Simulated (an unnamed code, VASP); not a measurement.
Si3Ni: VASP beside the unnamed code

```xyz
4
Lattice="-1.9180 1.9180 3.5232 1.9180 -1.9180 3.5232 1.9180 1.9180 -3.5232" Properties=species:S:1:pos:R:3 pbc="T T T"
Si    0.0000    0.0000    3.5232
Si    1.9180    0.0000    1.7616
Si    0.0000    1.9180    1.7616
Ni    0.0000    0.0000    0.0000
```

Alike in both runs: functional PBE; k mesh 18 × 18 × 18; occupations gaussian, width 0.1 eV; no spin polarisation.

The unnamed code relaxed the structure, and its values are those at the end. VASP's run is a single point on that final structure, the one shown.

```csv
,VASP,unnamed code
version,VASP 6.6.1,unnamed code
potentials or method,"VASP PAW PBE potentials, release 64 (Si, Ni)","scalar-relativistic, plane waves, PAW"
plane-wave cutoff (eV),520,420
valence electrons in the cell,22,30
```

|  | VASP | unnamed code | unnamed code less VASP |
| --- | --- | --- | --- |
| gap on the k mesh at the Fermi level (eV) | none | none | - |
| pressure (GPa) | 0.0 | 0.0 | -0.01 |

A gap of «none» marks a metal or a gap that the smearing closes. The functional is the same, so the differences come from potentials, cutoffs and numerics. VASP's potentials hold 22 valence electrons a cell and the unnamed code's 30, so a difference there can come from the potentials and not from the codes.

Cost of the runs:

|  | VASP | unnamed code |
| --- | --- | --- |
| wall time | not given | 55 s |
| run on | 1 core | 1 thread |
| processor | Intel Xeon 6975P-C (Granite Rapids) | Intel Xeon 6975P-C (Granite Rapids) |
| launch command | `mpirun -np 1 vasp_std > vasp.out` | `dft run input.yaml --threads 1 --pin off --max-ram 2560MiB --backend cpu --events-out ev --progress --plain --runs-dir out` |

Each run was timed once on a shared host, so it is rough. The unnamed code's time covers its whole relaxation, of 4 steps. The unnamed code was a development build. These times show the scale of the cost.
